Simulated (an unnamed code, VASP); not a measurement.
MgSe in VASP and in the unnamed code

Contents of INCAR:

```
SYSTEM = MgSe
PREC = Accurate
ENCUT = 600
EDIFF = 1E-6
ISMEAR = 0
SIGMA = 0.01
LREAL = .False.
LASPH = .True.
NELM = 120
ALGO = Normal
ISIF = 2
LWAVE = .False.
LCHARG = .False.
GGA = PE
NBANDS = 11
GGA_COMPAT = .False.
```

Contents of KPOINTS:

```
regular mesh
0
Gamma
  5 5 5
  0 0 0
```

File POSCAR:

```
MgSe
1.0
    0.0000000000      3.0271570576      3.0271570576
    3.0271570576      0.0000000000      3.0271570576
    3.0271570576      3.0271570576      0.0000000000
Mg Se
1 1
Direct
    0.0000000000      0.0000000000      0.0000000000
    0.2500000000      0.2500000000      0.2500000000
```

Input for the unnamed code:

```yaml
crystal:
  lattice:
    - [0.0, 3.027157057648346, 3.027157057648346]
    - [3.027157057648346, 0.0, 3.027157057648346]
    - [3.027157057648346, 3.027157057648346, 0.0]
  atoms:
    - { symbol: Mg, position: [0.0, 0.0, 0.0] }
    - { symbol: Se, position: [0.25, 0.25, 0.25] }
basis:
  ecutwfc: 500.0
kpoints:
  mp_grid:
    grid: [5, 5, 5]
hamiltonian:
  pseudopotentials:
    kind: paw
scf:
  occupations:
    method: fixed
output:
  stress: true
```

Alike in both runs: task single point; functional PBE; k mesh 5 × 5 × 5; no spin polarisation.

```csv
,VASP,unnamed code
version,VASP 6.6.1,unnamed code
potentials or method,"VASP PAW PBE potentials, release 64 (Mg, Se), cutoff 600 eV","plane waves, PAW"
occupations,"gaussian, width 0.01 eV",fixed
valence electrons in the cell,8,26
```

```tsv
	VASP	unnamed code	unnamed code less VASP
pressure (GPa)	-1.3	-1.2	+0.05
```

VASP's potentials hold 8 valence electrons a cell and the unnamed code's 26, so a difference there can come from the potentials and not from the codes.
